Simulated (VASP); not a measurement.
A run of VASP 6.6.1 is set up as follows.

The input INCAR:

```
SYSTEM = YCdC6N6
ALGO     = Normal         ! electronic algorithm
EDIFF    = 1E-6           ! SCF threshold, eV
ENCUT    = 600            ! plane-wave cutoff, eV
GGA      = PE             ! functional
GGA_COMPAT= .FALSE.      
ISIF     = 2              ! what is computed and relaxed
ISMEAR   = 0              ! smearing method
LASPH    = .TRUE.         ! aspherical terms in the spheres
LCHARG   = .FALSE.        ! write CHGCAR
LREAL    = .FALSE.        ! projectors in reciprocal space
LWAVE    = .FALSE.        ! write WAVECAR
NBANDS   = 52             ! bands
NELM     = 120            ! most SCF steps
PREC     = Accurate       ! precision mode
SIGMA    = 0.1            ! smearing width, eV
```

The input KPOINTS:

```
k-points
0
G
  4 4 4
  0 0 0
```

The input POSCAR:

```
YCdC6N6
1.0
    0.0000000000      5.3810000000      5.3810000000
    5.3810000000      0.0000000000      5.3810000000
    5.3810000000      5.3810000000      0.0000000000
Y Cd C N
1 1 6 6
Direct
    0.5000000000      0.5000000000      0.5000000000
    0.0000000000      0.0000000000      0.0000000000
    0.8140680200      0.1859319800      0.1859319800
    0.1859319800      0.8140680200      0.1859319800
    0.1859319800      0.1859319800      0.8140680200
    0.1859319800      0.8140680200      0.8140680200
    0.8140680200      0.1859319800      0.8140680200
    0.8140680200      0.8140680200      0.1859319800
    0.7053521700      0.2946478300      0.2946478300
    0.2946478300      0.7053521700      0.2946478300
    0.2946478300      0.2946478300      0.7053521700
    0.2946478300      0.7053521700      0.7053521700
    0.7053521700      0.2946478300      0.7053521700
    0.7053521700      0.7053521700      0.2946478300
```

Potentials or basis: VASP PAW PBE potentials, release 64 (Y_sv, Cd, C, N).

Launch:

```sh
$ cat potpaw_PBE.64/Y_sv/POTCAR potpaw_PBE.64/Cd/POTCAR potpaw_PBE.64/C/POTCAR potpaw_PBE.64/N/POTCAR > POTCAR
$ mpirun -np 1 vasp_std > vasp.out
```

**Question.** Estimate the pressure.

**Answer.** 15.0 GPa.

**Question.** Predict the largest force.

**Answer.** 4.713 eV/Å.

Forces on the atoms (eV/Å):
```
Y    0.000  0.000  0.000
Cd   0.000  0.000  0.000
C    4.713  0.000  0.000
C    0.000  4.713  0.000
C    0.000  0.000  4.713
C   -4.713  0.000  0.000
C    0.000 -4.713  0.000
C    0.000  0.000 -4.713
N   -1.660  0.000  0.000
N    0.000 -1.660  0.000
N    0.000  0.000 -1.660
N    1.660  0.000  0.000
N    0.000  1.660  0.000
N    0.000  0.000  1.660
```

Caveat: the cell stands under pressure; an odd number of electrons without spin polarisation forces a metal; a magnetic or distorted state may lie lower.

Time and hardware: the PBE single point behind this (14 atoms in its input) needed 6.4 min of wall time on one MPI rank of Intel Xeon 8481C. The host was shared with other jobs.
